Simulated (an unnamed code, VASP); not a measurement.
## Mg in VASP and in the unnamed code

The input INCAR:

```
PREC = Accurate ; ENCUT = 520
EDIFF = 1E-7 ; ISMEAR = -1
SIGMA = 0.05 ; LREAL = False
LASPH = True ; NELM = 100
ALGO = Normal ; ISIF = 2
LWAVE = False ; LCHARG = True
GGA = PE ; LELF = True
LVHAR = True ; NBANDS = 9
```

KPOINTS

```
regular mesh
0
Gamma
  16 16 16
```

Contents of POSCAR:

```
Mg
1.0
   -2.1602210886      2.1602210886      1.1854518851
    2.1602210886     -2.1602210886      1.1854518851
    2.1602210886      2.1602210886     -1.1854518851
Mg
2
Direct
   -0.3750000000     -0.1250000000     -0.2500000000
    0.3750000000      0.1250000000      0.2500000000
```

Input for the unnamed code:

```yaml
crystal:
  lattice:
    - [-2.1602210886, 2.1602210886, 1.1854518851]
    - [2.1602210886, -2.1602210886, 1.1854518851]
    - [2.1602210886, 2.1602210886, -1.1854518851]
  atoms:
    - { symbol: Mg, position: [-0.375, -0.125, -0.25] }
    - { symbol: Mg, position: [0.375, 0.125, 0.25] }
kpoints:
  mp_grid: { grid: [16, 16, 16] }
  band_path:
    path:
      - [0.0, 0.0, 0.0]
      - [0.0, 0.0, 0.5]
      - [-0.5, 0.5, 0.5]
      - [0.0, 0.0, 0.0]
      - [0.3252855225, 0.3252855225, -0.3252855225]
      - [-0.3252855225, 0.6747144775, 0.3252855225]
      - [-0.5, 0.5, 0.5]
      - [0.0, 0.0, 0.5]
      - [0.25, 0.25, 0.25]
    npoints: 8
scf:
  occupations: { method: fermi_dirac, width: 0.05 }
hamiltonian:
  xc: pbe
  pseudopotentials: { kind: all_electron, lapw: { basis_error: 0.001 } }
output:
  forces: true
  stress: true
  eigenvalues: true
  populations: true
  dos: { projected: true, de: 0.2, e_range: [-14, 8] }
```

Change from the starting cell: volume scaled by 0.43, LAPW.

Alike in both runs: task single point; functional PBE; k mesh 16 × 16 × 16; occupations fermi-dirac, width 0.05 eV; no spin polarisation.

|  | VASP | unnamed code |
| --- | --- | --- |
| version | VASP 6.6.1 | unnamed code |
| potentials or method | VASP PAW PBE potentials, release 64 (Mg), cutoff 520 eV | all-electron LAPW, scalar-relativistic |

```tsv
	VASP	unnamed code	unnamed code less VASP
pressure (GPa)	109.3	107.9	-1.43
traceless stress, the component that is largest in VASP (GPa)	0.98	0.66	-0.314
```

Both programs put the cell under a high pressure, so it lies far from rest at this level. The unnamed code ran all-electron here, and VASP with PAW potentials.

Noted on VASP's run: the cell as given lies far from equilibrium.

Time and hardware:

- unnamed code: 33 s of wall time on 1 thread of an Arm Neoverse V1, started by `dft run input.yaml --threads 1 --pin off --max-ram 2048MiB --backend cpu --events-out ev --progress --plain --runs-dir out`.

Each run was timed once on a host shared with other jobs, which can slow it. A time includes anything else that the run computed. The unnamed code was a development build. These times show the scale of the cost.
